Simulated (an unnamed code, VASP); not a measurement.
# HCl in VASP and in the unnamed code

Contents of INCAR:

```
  PREC = Accurate
  ENCUT = 520
  EDIFF = 1E-6
  ISMEAR = 0
  SIGMA = 0.15
  LREAL = False
  LASPH = True
  NELM = 60
  ALGO = Normal
  ISIF = 2
  LWAVE = False
  LCHARG = False
  NBANDS = 11
```

The input KPOINTS:

```
regular mesh
0
Gamma
  16 16 16
```

POSCAR

```
HCl
1.0
    0.0000000000      2.6690625000      2.8059375000
    2.6690625000      0.0000000000      2.8059375000
    2.6690625000      2.6690625000      0.0000000000
H Cl
1 1
Direct
    0.0000000000      0.0000000000      0.0000000000
    0.5000000000      0.5000000000      0.5000000000
```

Input for the unnamed code:

```yaml
crystal:
  lattice:
    - [0.0, 2.6690625, 2.8059375]
    - [2.6690625, 0.0, 2.8059375]
    - [2.6690625, 2.6690625, 0.0]
  atoms:
    - { symbol: H, position: [0.0, 0.0, 0.0] }
    - { symbol: Cl, position: [0.5, 0.5, 0.5] }
basis:
  ecutwfc: 420
kpoints:
  mp_grid: { grid: [16, 16, 16] }
hamiltonian:
  xc: lda
scf:
  occupations: { method: gaussian, width: 0.15 }
output:
  forces: true
  stress: true
  eigenvalues: true
```

Change from the starting cell: strain -0.025 along x and y, +0.025 along z, atoms carried along.

Alike in both runs: task single point; functional LDA; k mesh 16 × 16 × 16; occupations gaussian, width 0.15 eV; no spin polarisation.

|  | VASP | unnamed code |
| --- | --- | --- |
| version | VASP 6.6.1 | unnamed code |
| potentials or method | VASP PAW LDA potentials, release 64 (H, Cl) | scalar-relativistic, plane waves, PAW |
| plane-wave cutoff (eV) | 520 | 420 |
| valence electrons in the cell | 8 | 8 |

|  | VASP | unnamed code | unnamed code less VASP |
| --- | --- | --- | --- |
| gap on the k mesh at the Fermi level (eV) | none | none | - |
| pressure (GPa) | -11.6 | -11.5 | +0.07 |
| traceless stress, the component that is largest in VASP (GPa) | 2.42 | 2.41 | -0.003 |

LDA's correlation is that of Perdew and Zunger in VASP and of Perdew and Wang (1992) in the unnamed code. A gap of «none» marks a metal or a gap that the smearing closes.
